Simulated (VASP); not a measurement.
Set up this calculation in VASP 6.6.1, as the native input.

| Item | Value |
| --- | --- |
| Task | single point |
| Functional | PBE |
| Potentials or basis | VASP PAW PBE potentials, release 64 (O, La) |
| Cutoff | 520 eV |
| k mesh | 12 × 12 × 1 |
| Occupations | gaussian, width 0.05 eV |
| Spin | no spin polarisation |
| Dipole correction | yes |
| Further INCAR settings | ALGO = Normal; EDIFF = 1e-06; NBANDS = 28; NELMDL = -8 |

The structure of La2O3 lies in POSCAR:

```
La2O3
1.0
    3.9524619085      0.0000000000      0.0000000000
   -1.9762309542      3.4229324203      0.0000000000
    0.0000000000      0.0000000000     19.6870244682
O La
3 2
Direct
    0.3333333333      0.6666666667      0.3115579674
    0.0000000000      0.0000000000      0.4215096685
    0.6666666667      0.3333333333      0.5278925734
    0.6666666667      0.3333333333      0.3427345888
    0.3333333333      0.6666666667      0.4974202222
```

One way to write it, as run:

INCAR

```
ALGO = Normal
DIPOL = 0.5 0.5 0.420
EDIFF = 1E-6
ENCUT = 520
GGA = PE
GGA_COMPAT = F
IDIPOL = 3
ISIF = 2
ISMEAR = 0
LASPH = T
LCHARG = F
LDIPOL = T
LMAXMIX = 6
LREAL = F
LWAVE = F
NBANDS = 28
NELM = 200
NELMDL = -8
PREC = Accurate
SIGMA = 0.05
```

KPOINTS

```
k-points
0
Gamma
  12 12 1
```

Potentials or basis: VASP PAW PBE potentials, release 64 (O, La).

Run with:

```sh
$ cat potpaw_PBE.64/O/POTCAR potpaw_PBE.64/La/POTCAR > POTCAR
$ mpirun -np 1 vasp_std > vasp.out
```

It gave:

```
Largest force          : 0.238 eV/Å
Band gap on the k mesh : 3.78 eV (least direct gap 3.88 eV)
```

Caveat: spin-orbit coupling is left out, which moves the levels of the heavy elements.

Run time: 9.9 min on 1 thread of Intel Xeon 8481C (shared host), peak memory 0.42 GiB.
